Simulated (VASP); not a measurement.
# InP (F-43m) in VASP: notebook

Aim: see how the results for InP move with the level of theory and the settings. Levels: r2SCAN, PBE. Tasks: relaxation of cell and atoms, single point.

All numbers are computed with VASP 6.6.1; they aren't measurements. Logs are shortened: lines on timing, memory, paths and dates and some standing lists are left out, and cuts for length are marked.

### 1 The cell of the first run

Symmetry: F-43m, No. 216, cubic system. Conventional cell: a = 5.904 Å, b = 5.904 Å, c = 5.904 Å, α = 90.00°, β = 90.00°, γ = 90.00°. In (site symmetry -43m) has 4 P at 2.56 Å within 3.4 Å. Within 3.4 Å of P (site symmetry -43m) lie 4 In at 2.56 Å.

### 2 Relaxation of cell and atoms, r2SCAN

Contents of POSCAR:

```
InP
1.0
    0.0000000000      2.9519764000      2.9519764000
    2.9519764000      0.0000000000      2.9519764000
    2.9519764000      2.9519764000      0.0000000000
In P
1 1
Direct
    0.0000000000      0.0000000000      0.0000000000
    0.7500000000      0.7500000000      0.7500000000
```

Contents of INCAR.step1:

```
SYSTEM = InP
PREC = Accurate
ENCUT = 550
ISMEAR = 0
SIGMA = 0.01
LREAL = .FALSE.
LASPH = .TRUE.
NELM = 120
GGA = PE
ALGO = Normal
EDIFF = 1E-5
LWAVE = .TRUE.
LCHARG = .FALSE.
GGA_COMPAT = .FALSE.
IBRION = 2
ISIF = 3
EDIFFG = -0.005
NELMIN = 4
NSW = 100
```

Contents of INCAR.step2:

```
SYSTEM = InP
PREC = Accurate
ENCUT = 550
EDIFF = 1E-7
ISMEAR = 0
SIGMA = 0.01
LREAL = .FALSE.
LASPH = .TRUE.
NELM = 120
ALGO = Normal
ISIF = 3
LWAVE = .FALSE.
LCHARG = .FALSE.
METAGGA = R2SCAN
LMIXTAU = .TRUE.
IBRION = 2
NSW = 80
EDIFFG = -0.005
ISTART = 1
GGA_COMPAT = .FALSE.
NELMIN = 4
```

Contents of KPOINTS:

```
Automatic mesh
0
G
  8 8 8
  0 0 0
```

Potentials or basis: VASP PAW PBE potentials, release 64 (In_d, P).

The run is started by

```console
> cat potpaw_PBE.64/In_d/POTCAR potpaw_PBE.64/P/POTCAR > POTCAR
> cp INCAR.step1 INCAR
> mpirun -np 1 vasp_std > vasp.out
> cp INCAR.step2 INCAR
> mpirun -np 1 vasp_std > vasp.out
```

OUTCAR:

```text
SYSTEM = InP
   PREC = Accurate
   ENCUT = 550
   EDIFF = 1E-7
   ISMEAR = 0
   LREAL = .FALSE.
   LASPH = .TRUE.
   NELM = 120
   ISIF = 3
   METAGGA = R2SCAN
   IBRION = 2
   NSW = 80
   EDIFFG = -0.005
   ISTART = 1
   NELMIN = 4

 ion  position               nearest neighbor table
   1  0.000  0.000  0.000-   2 2.56   2 2.56   2 2.56   2 2.56
   2  0.750  0.750  0.750-   1 2.56   1 2.56   1 2.56   1 2.56

  LATTYP: Found a face centered cubic cell.
 ALAT       =     5.9039528000

  Lattice vectors:

 A1 = (   0.0000000000,   2.9519764000,   2.9519764000)
 A2 = (   2.9519764000,   0.0000000000,   2.9519764000)
 A3 = (   2.9519764000,   2.9519764000,   0.0000000000)

Analysis of symmetry for initial positions (statically):
=====================================================================
 Subroutine PRICEL returns:
 Original cell was already a primitive cell.

 Routine SETGRP: Setting up the symmetry group for a
 face centered cubic supercell.

 Subroutine GETGRP returns: Found 24 space group operations
 (whereof 24 operations were pure point group operations)
 out of a pool of 48 trial point group operations.

The static configuration has the point symmetry T_d .

Analysis of symmetry for dynamics (positions and initial velocities):
=====================================================================
 Subroutine PRICEL returns:
 Original cell was already a primitive cell.

 Routine SETGRP: Setting up the symmetry group for a
 face centered cubic supercell.

 Subroutine GETGRP returns: Found 24 space group operations
 (whereof 24 operations were pure point group operations)
 out of a pool of 48 trial point group operations.

The dynamic configuration has the point symmetry T_d .

 Subroutine INISYM returns: Found 24 space group operations
 (whereof 24 operations are pure point group operations),
 and found     1 'primitive' translations

----------------------------------------------------------------------------------------

                                     Primitive cell

  volume of cell :      51.4480

  direct lattice vectors                    reciprocal lattice vectors
     0.000000000  2.951976400  2.951976400    -0.169378048  0.169378048  0.169378048
     2.951976400  0.000000000  2.951976400     0.169378048 -0.169378048  0.169378048
     2.951976400  2.951976400  0.000000000     0.169378048  0.169378048 -0.169378048

  length of vectors
     4.174725061  4.174725061  4.174725061     0.293371385  0.293371385  0.293371385

  position of ions in fractional coordinates (direct lattice)
     0.000000000  0.000000000  0.000000000
     0.750000000  0.750000000  0.750000000

  ion indices of the primitive-cell ions
   primitive index   ion index
                 1           1
                 2           2

----------------------------------------------------------------------------------------

 KPOINTS: Automatic mesh

Automatic generation of k-mesh.
 Grid dimensions read from file:
 generate k-points for:    8    8    8

 Generating k-lattice:

  Cartesian coordinates                     Fractional coordinates (reciprocal lattice)
    -0.021172256  0.021172256  0.021172256     0.125000000  0.000000000  0.000000000
     0.021172256 -0.021172256  0.021172256     0.000000000  0.125000000  0.000000000
     0.021172256  0.021172256 -0.021172256     0.000000000  0.000000000  0.125000000

  Length of vectors
     0.036671423  0.036671423  0.036671423

  Shift w.r.t. Gamma in fractional coordinates (k-lattice)
     0.000000000  0.000000000  0.000000000

 Subroutine IBZKPT returns following result:
 ===========================================

 Found     29 irreducible k-points:

 Following reciprocal coordinates:
            Coordinates               Weight
  0.000000  0.000000  0.000000      1.000000
  0.125000  0.000000  0.000000      8.000000
  0.250000  0.000000  0.000000      8.000000
  0.375000  0.000000  0.000000      8.000000
  0.500000  0.000000  0.000000      4.000000
  0.125000  0.125000  0.000000      6.000000
[... 16 lines left out ...]
  0.500000  0.250000  0.125000     48.000000
 -0.375000  0.250000  0.125000     24.000000
 [... further k-points ...]
   k-points           NKPTS =     29   k-points in BZ     NKDIM =     29   number of bands    NBANDS=     13
   number of dos      NEDOS =    301   number of ions     NIONS =      2
   total plane-waves  NPLWV =  32768
   dimension x,y,z NGX =    32 NGY =   32 NGZ =   32
   dimension x,y,z NGXF=    64 NGYF=   64 NGZF=   64
   ions per type =               1   1
   NGX,Y,Z   is equivalent  to a cutoff of  12.74, 12.74, 12.74 a.u.
   NGXF,Y,Z  is equivalent  to a cutoff of  25.49, 25.49, 25.49 a.u.
 SYSTEM =  InP
   PREC   = accura    normal or accurate (medium, high low for compatibility)
   ISTART =      1    job   : 0-new  1-cont  2-samecut
   ICHARG =      0    charge: 1-file 2-atom 10-const
   ISPIN  =      1    spin polarized calculation?
   LNONCOLLINEAR =      F non collinear calculations
   LSORBIT =      F    spin-orbit coupling
   LASPH  =      T    aspherical Exc in radial PAW
   ENCUT  =  550.0 eV  40.42 Ry    6.36 a.u.   7.98  7.98  7.98*2*pi/ulx,y,z
   NELM   =    120;   NELMIN=  4; NELMDL=  0     # of ELM steps
   EDIFF  = 0.1E-06   stopping-criterion for ELM
   LREAL  =      F    real-space projection
   EDIFFG = -.5E-02   stopping-criterion for IOM
   NSW    =     80    number of steps for IOM
   IBRION =      2    ionic relax: 0-MD 1-quasi-New 2-CG
   NFREE  =      1    steps in history (QN), initial steepest desc. (CG)
   ISIF   =      3    stress and relaxation
   ISYM   =      2    0-nonsym 1-usesym 2-fastsym
   POTIM  = 0.5000    time-step for ionic-motion
   TEBEG  =    0.0;   TEEND  =   0.0 temperature during run
   PSTRESS=    0.0 pullay stress
   NELECT =      18.0000    total number of electrons
   NUPDOWN=      -1.0000    fix difference up-down
   EMIN   =  10.00;   EMAX   =-10.00  energy-range for DOS
   EFERMI =   0.00;   METHOD = LEGACY
   ISMEAR =     0;   SIGMA  =   0.01  broadening in eV -4-tet -1-fermi 0-gaus
   EFERMI_NEDOS =   21; number of points for ismear=-14 and -15
   IALGO  =     38    algorithm
   IMIX   =      4    mixing-type and parameters
     AMIX     =   0.40;   BMIX     =  1.00
     AMIX_MAG =   1.60;   BMIX_MAG =  1.00
  volume/ion in A,a.u.               =      25.72       173.59
  Fermi-wavevector in a.u.,A,eV,Ry     =   1.153567  2.179925 18.105498  1.330717
  Thomas-Fermi vector in A             =   2.290210
   LORBIT       =      0    0 simple, 1 ext, 2 COOP (PROOUT), +10 PAW based schemes
   METAGGA = R2SCAN    functional components
   LHFCALC =     F    Hartree Fock is set to
   AEXX    =    0.0000 exact exchange contribution
   IVDW    =     0    specifies the selected vdW correction
   LEPSILON=     F    determine dielectric tensor
   LRPA    =     F    only Hartree local field effects (RPA)
 conjugate gradient relaxation of ions
 non-spin polarized calculation
 Gauss-broadening in eV      SIGMA  =   0.01
  energy-cutoff  :      550.00
  volume of cell :       51.45
 maximum number of plane-waves:      1540
   NGX = 15   NGY = 15   NGZ = 15

 number of electron      18.0000009 magnetization

 Free energy of the ion-electron system (eV)
  ---------------------------------------------------
  ext. energy  EPLUGINS =         0.00000000
  ---------------------------------------------------
  free energy    TOTEN  =       -32.29771624 eV

  energy without entropy =      -32.29771624  energy(sigma->0) =      -32.29771624

 E-fermi :   4.8545     XC(G=0):  -9.7791

 val. band max:        4.7737643613   @ k =   0.0000   0.0000   0.0000
 cond. band min:       5.8145431788   @ k =   0.0000   0.0000   0.0000
 fundamental gap:      1.0407788175
 Fermi energy:         4.8545057268

 k-point     1 :       0.0000    0.0000    0.0000
  band No.  band energies     occupation
      1      -9.8409      2.00000
      2      -9.8409      2.00000
      3      -9.8409      2.00000
      4      -9.6733      2.00000
      5      -9.6733      2.00000
      6      -7.0739      2.00000
      7       4.7738      2.00000
      8       4.7738      2.00000
      9       4.7738      2.00000
     10       5.8145      0.00000
     11       9.2140      0.00000
     12       9.2140      0.00000
     13       9.2140      0.00000

 k-point     2 :       0.1250    0.0000    0.0000
  band No.  band energies     occupation
      1      -9.8608      2.00000
      2      -9.8334      2.00000
      3      -9.8334      2.00000
      4      -9.6732      2.00000
      5      -9.6732      2.00000
      6      -6.8919      2.00000
      7       3.2776      2.00000
      8       4.5893      2.00000
      9       4.5893      2.00000
     10       6.7228      0.00000
     11       9.3595      0.00000
     12       9.4947      0.00000
     13       9.4947      0.00000

 k-point     3 :       0.2500    0.0000    0.0000
  band No.  band energies     occupation
      1      -9.9059      2.00000
      2      -9.8171      2.00000
      3      -9.8171      2.00000
      4      -9.6708      2.00000
      5      -9.6708      2.00000
      6      -6.3862      2.00000
      7       1.3324      2.00000
      8       4.2173      2.00000
      9       4.2173      2.00000
     10       6.8848      0.00000
     11       9.9230      0.00000
     12       9.9230      0.00000
     13      10.4630      0.00000

 k-point     4 :       0.3750    0.0000    0.0000
  band No.  band energies     occupation
      1      -9.9478      2.00000
      2      -9.8042      2.00000
      3      -9.8042      2.00000
      4      -9.6648      2.00000
      5      -9.6648      2.00000
      6      -5.7169      2.00000
      7      -0.2852      2.00000
      8       3.9114      2.00000
      9       3.9114      2.00000
     10       6.6752      0.00000
     11       9.9833      0.00000
     12       9.9833      0.00000
     13      11.8369      0.00000

 k-point     5 :       0.5000    0.0000    0.0000
  band No.  band energies     occupation
      1      -9.9644      2.00000
      2      -9.8000      2.00000
      3      -9.8000      2.00000
      4      -9.6611      2.00000
      5      -9.6611      2.00000
      6      -5.3418      2.00000
      7      -0.9883      2.00000
      8       3.7979      2.00000
      9       3.7979      2.00000
     10       6.5808      0.00000
     11       9.9311      0.00000
     12       9.9311      0.00000
     13      12.2746      0.00000
[... 257 lines left out ...]
 k-point    22 :       0.3750    0.2500    0.1250
  band No.  band energies     occupation
      1      -9.9457      2.00000
      2      -9.7975      2.00000
      3      -9.7912      2.00000
      4      -9.6879      2.00000
      5      -9.6585      2.00000
      6      -5.9676      2.00000
      7       0.8714      2.00000
      8       2.8018      2.00000
      9       3.7104      2.00000
     10       8.2682      0.00000
     11       8.6460      0.00000
     12      10.3821      0.00000
     13      11.3564      0.00000

 k-point    23 :       0.5000    0.2500    0.1250
  band No.  band energies     occupation
      1      -9.9711      2.00000
      2      -9.7907      2.00000
      3      -9.7764      2.00000
      4      -9.6844      2.00000
      5      -9.6583      2.00000
      6      -5.3578      2.00000
      7      -0.2450      2.00000
      8       2.2332      2.00000
      9       3.3251      2.00000
     10       8.2870      0.00000
     11       9.3117      0.00000
     12      10.4329      0.00000
     13      11.8846      0.00000

 k-point    24 :      -0.3750    0.2500    0.1250
  band No.  band energies     occupation
      1      -9.9805      2.00000
      2      -9.7894      2.00000
      3      -9.7710      2.00000
      4      -9.6790      2.00000
      5      -9.6608      2.00000
      6      -5.0240      2.00000
      7      -0.7972      2.00000
      8       2.0866      2.00000
      9       3.1397      2.00000
     10       8.2527      0.00000
     11       9.2817      0.00000
     12      11.0432      0.00000
     13      12.4074      0.00000

 [... further k-points ...]

------------------------ aborting loop because EDIFF is reached ----------------------------------------

  FORCE on cell =-STRESS in cart. coord.  units (eV):
  Direction    XX          YY          ZZ          XY          YZ          ZX
  --------------------------------------------------------------------------------------
  -------------------------------------------------------------------------------------
  Total       -0.0022380     -0.0022380     -0.0022380      0.0000000      0.0000000     -0.0000000
  in kB       -0.0696937     -0.0696937     -0.0696937      0.0000000      0.0000000     -0.0000000
  external PRESSURE =      -0.0696937 kB  Pullay stress =       0.0000000 kB

 VOLUME and BASIS-vectors are now :
 -----------------------------------------------------------------------------
  energy-cutoff  :      550.00
  volume of cell :       51.45
      direct lattice vectors                 reciprocal lattice vectors
     0.000000000  2.951976400  2.951976400    -0.169378048  0.169378048  0.169378048
     2.951976400  0.000000000  2.951976400     0.169378048 -0.169378048  0.169378048
     2.951976400  2.951976400  0.000000000     0.169378048  0.169378048 -0.169378048

 POSITION                                       TOTAL-FORCE (eV/Angst)
 -----------------------------------------------------------------------------------
      0.00000      0.00000      0.00000        -0.000000     -0.000000     -0.000000
      4.42796      4.42796      4.42796         0.000000      0.000000      0.000000
 -----------------------------------------------------------------------------------
    total drift:                                0.000000      0.000000      0.000000

  FREE ENERGIE OF THE ION-ELECTRON SYSTEM (eV)
  ---------------------------------------------------
  free  energy   TOTEN  =       -32.2977162372 eV

  energy  without entropy=      -32.2977162372  energy(sigma->0) =      -32.29771624

 reached required accuracy - stopping structural energy minimisation
```

It took 80 s on 1 thread of Intel Xeon 8481C, shared host; peak memory 0.19 GiB.

Results:

```yaml
Free_energy: -32.2977 eV
Pressure_after_relaxing: 0.0 GPa
Band_gap_on_the_k_mesh: 1.04 eV
```

Final structure:
```
CELL_PARAMETERS angstrom
0.00000 2.95198 2.95198
2.95198 0.00000 2.95198
2.95198 2.95198 0.00000
ATOMIC_POSITIONS crystal
In 0.00000 0.00000 0.00000
P 0.75000 0.75000 0.75000
```

Caveat: the relaxation stopped at its first step, so nothing moved; the PAW data sets were made with another functional, which shifts forces and pressure a little; spin-orbit coupling is left out, which moves the levels of the heavy elements.

### 3 Single point, PBE

This run uses another cell than the first one, of 25.78 Å³/atom.

Contents of INCAR:

```
ALGO = Normal
EDIFF = 1E-6
ENCUT = 500
GGA = PE
GGA_COMPAT = False
ISIF = 2
ISMEAR = -1
LASPH = True
LCHARG = False
LREAL = False
LWAVE = False
NBANDS = 16
NELM = 120
PREC = Accurate
SIGMA = 0.01
```

Contents of KPOINTS:

```
k-points
0
Gamma
  8 8 8
```

Contents of POSCAR:

```
InP
1.0
    0.0000000000      2.9541317328      2.9541317328
    2.9541317328      0.0000000000      2.9541317328
    2.9541317328      2.9541317328      0.0000000000
In P
1 1
Direct
    0.0000000000      0.0000000000      0.0000000000
    0.7500000000      0.7500000000      0.7500000000
```

Potentials or basis: VASP PAW PBE potentials, release 64 (In_d, P).

The run is started by

```console
> cat potpaw_PBE.64/In_d/POTCAR potpaw_PBE.64/P/POTCAR > POTCAR
> mpirun -np 1 vasp_std > vasp.out
```

Wall time 18 s (1 thread of Intel Xeon 8481C, shared host); peak memory 0.17 GiB.

It converged, with:

| Property | Result |
| --- | --- |
| Free energy | -8.3996 eV |
| Pressure | 1.6 GPa |
| Band gap on the k mesh | 0.58 eV |

Levels at points of the mesh, in eV from the valence-band top:
| k point | band 5 | band 6 | band 7 | band 8 | band 9 | band 10 | band 11 | band 12 | band 13 | band 14 |
| --- | --- | --- | --- | --- | --- | --- | --- | --- | --- | --- |
| (0.00, 0.00, 0.00) | -14.00 | -11.35 | 0.00 | 0.00 | 0.00 | 0.58 | 4.09 | 4.09 | 4.09 | 8.47 |
| (0.50, 0.00, 0.00) | -13.99 | -9.71 | -5.60 | -0.94 | -0.94 | 1.44 | 4.81 | 4.81 | 7.05 | 9.37 |
| (0.50, 0.50, 0.00) | -13.97 | -9.08 | -5.65 | -2.24 | -2.24 | 1.80 | 2.27 | 9.06 | 9.43 | 9.43 |

Caveat: semilocal functionals underestimate gaps, and a narrow one can read as zero; spin-orbit coupling is left out, which moves the levels of the heavy elements.

(Continued in part 2 of 2.)
